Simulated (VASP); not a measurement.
Input of a VASP 6.6.1 run:

The input INCAR:

```
SYSTEM = C
  PREC = Accurate
  ENCUT = 600
  EDIFF = 1E-6
  ISMEAR = 0
  SIGMA = 0.1
  LREAL = .False.
  LASPH = .True.
  NELM = 100
  ALGO = Normal
  ISIF = 3
  LWAVE = .False.
  LCHARG = .False.
  GGA = PE
  IBRION = 2
  NSW = 100
  EDIFFG = -0.01
```

File KPOINTS:

```
regular mesh
0
Gamma
  24 24 4
  0 0 0
```

File POSCAR:

```
C
1.0
    2.4669762428      0.0000000000      0.0000000000
   -1.2334881214      2.1364640968      0.0000000000
    0.0000000000      0.0000000000     12.0778543202
C
4
Direct
    0.0000000000      0.0000000000      0.2500000000
    0.0000000000      0.0000000000      0.7500000000
    0.3333333333      0.6666666667      0.2500000000
    0.6666666667      0.3333333333      0.7500000000
```

Potentials or basis: VASP PAW PBE potentials, release 64 (C).

Run with:

```console
$ cat potpaw_PBE.64/C/POTCAR > POTCAR
$ mpirun -np 1 vasp_std > vasp.out
```

What does it give for the relaxed cell?

a = 2.467 Å, b = 2.467 Å, c = 8.387 Å, α = 90.00°, β = 90.00°, γ = 120.00°.

Estimate the space group after relaxing (to 0.1 Å).

P6_3/mmc (No. 194).

Estimate the relaxed volume.

11.05 Å³/atom.

Predict the band gap on the k mesh.

zero (filled and empty bands touch).

The path:
```tsv
step	energy change (eV)	largest force (eV/Å)	pressure (GPa)	volume (Å³)
1	0.0000	0.0000	-0.10	63.66
2	-0.0001	0.0000	-0.01	63.57
3	-0.0002	0.0000	0.22	63.29
4	-0.0001	0.0000	0.71	62.75
5	-0.0002	0.0000	0.48	63.05
6	-0.0003	0.0000	0.35	63.17
7	-0.0003	0.0000	0.35	63.16
8	-0.0003	0.0000	0.34	63.13
9	-0.0004	0.0000	0.34	63.08
10	-0.0005	0.0000	0.32	62.98
11	-0.0008	0.0000	0.27	62.78
12	-0.0015	0.0000	0.25	62.38
13	-0.0028	0.0000	0.15	61.57
14	-0.0054	0.0000	-0.08	59.95
15	-0.0107	0.0000	-0.54	56.70
16	-0.0190	0.0000	-1.57	50.17
17	0.0207	0.0000	-4.07	36.96
18	-0.0197	0.0000	-1.71	49.33
19	-0.0210	0.0000	-2.18	46.82
20	-0.0212	0.0000	-2.20	46.67
21	-0.0218	0.0000	-2.03	46.25
22	-0.0228	0.0000	-1.85	45.40
23	-0.0239	0.0000	-1.40	43.71
24	-0.0239	0.0000	-1.34	43.45
25	-0.0238	0.0000	-1.17	42.91
26	-0.0239	0.0000	-1.33	43.21
27	-0.0238	0.0000	-1.18	42.99
28	-0.0239	0.0000	-1.28	43.10
29	-0.0242	0.0000	-1.04	43.26
30	-0.0250	0.0000	-0.52	43.76
31	-0.0249	0.0000	0.51	44.74
32	-0.0252	0.0000	-0.05	44.20
```

Caveat: the volume moved by over 15 % at a fixed basis, so the end points are rough; the relaxation moved the vacuum too, so the length across it says nothing of the material; this functional lacks dispersion, which binds layers or chains, so the pressure and a relaxed spacing across them are unreliable.

The PBE cell relaxation behind this (4 atoms in its input) took 61 min (wall time) on one MPI rank of AMD EPYC 7R13. The host was shared with other jobs.
